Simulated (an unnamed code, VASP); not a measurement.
Given: the input of a run of VASP 6.6.1 on CuO.

POSCAR

```
CuO
1.0
    2.2940437287     -1.6763657078      0.0000000000
    2.2940437287      1.6763657078      0.0000000000
   -0.8326750593      0.0000000000      4.9546185987
Cu O
2 2
Direct
    0.5000000000      0.0000000000      0.5000000000
    0.0000000000      0.5000000000      0.0000000000
    0.4184000000      0.5816000000      0.7500000000
    0.5816000000      0.4184000000      0.2500000000
```

File INCAR.step1:

```
PREC = Accurate
ENCUT = 900
ISMEAR = -1
SIGMA = 0.05
LREAL = False
LASPH = True
NELM = 120
NBANDS = 33
GGA = PE
ALGO = Normal
EDIFF = 1E-5
LWAVE = True
LCHARG = False
GGA_COMPAT = False
```

File INCAR.step2:

```
PREC = Accurate
ENCUT = 900
EDIFF = 1E-6
ISMEAR = -1
SIGMA = 0.05
LREAL = False
LASPH = True
NELM = 120
ALGO = Normal
ISIF = 2
LWAVE = False
LCHARG = True
METAGGA = R2SCAN
LMIXTAU = True
LELF = True
LVHAR = True
NBANDS = 33
ISTART = 1
GGA_COMPAT = False
```

Contents of KPOINTS:

```
regular mesh
0
Gamma
  10 10 5
```

Potentials or basis: VASP PAW PBE potentials, release 64 (Cu_sv_GW, O).

Run with:

```console
$ cat potpaw_PBE.64/Cu_sv_GW/POTCAR potpaw_PBE.64/O/POTCAR > POTCAR
$ cp INCAR.step1 INCAR
$ mpirun -np 1 vasp_std > vasp.out
$ cp INCAR.step2 INCAR
$ mpirun -np 1 vasp_std > vasp.out
```

Translate it to the unnamed code. Potentials there: unnamed-code PAW.

As run (the cutoff follows the program's own potentials):

input.yaml

```yaml
crystal:
  lattice:
    - [2.2940437287, -1.6763657078, 0.0]
    - [2.2940437287, 1.6763657078, 0.0]
    - [-0.8326750593, 0.0, 4.9546185987]
  atoms:
    - { symbol: Cu, position: [0.5, 0.0, 0.5] }
    - { symbol: Cu, position: [0.0, 0.5, 0.0] }
    - { symbol: O, position: [0.4184, 0.5816, 0.75] }
    - { symbol: O, position: [0.5816, 0.4184, 0.25] }
hamiltonian:
  xc: r2scan
  pseudopotentials: { kind: paw }
kpoints:
  mp_grid: { grid: [10, 10, 5] }
scf:
  occupations: { method: fermi_dirac, width: 0.05 }
output:
  forces: true
  stress: true
  eigenvalues: true
```

Potentials or basis: unnamed-code PAW.

Run with:

```console
$ dft run input.yaml --threads 2 --pin off --max-ram 5632MiB --backend cpu --events-out ev --progress --plain --runs-dir out
```

Both were run:

|  | VASP | unnamed code | unnamed code less VASP |
| --- | --- | --- | --- |
| gap on the k mesh at the Fermi level (eV) | none | none | - |
| pressure (GPa) | 11.7 | 11.6 | -0.05 |
| traceless stress, the component that is largest in VASP (GPa) | -2.20 | -2.29 | -0.088 |
| rms of the force components (eV/Å) | 0.025 | 0.028 | +0.0033 |

VASP's potentials were made for PBE, not for r2SCAN. Atom by atom the forces differ by 0.003 eV/Å (rms over components). A gap of «none» marks a metal or a gap that the smearing closes.

Run times:

- unnamed code: 9.8 s of wall time on 2 threads of an Arm Neoverse V1, started by `dft run input.yaml --threads 2 --pin off --max-ram 5632MiB --backend cpu --events-out ev --progress --plain --runs-dir out`.

Each run was timed once on a host shared with other jobs, which can slow it. A time includes anything else that the run computed. The unnamed code was a development build.
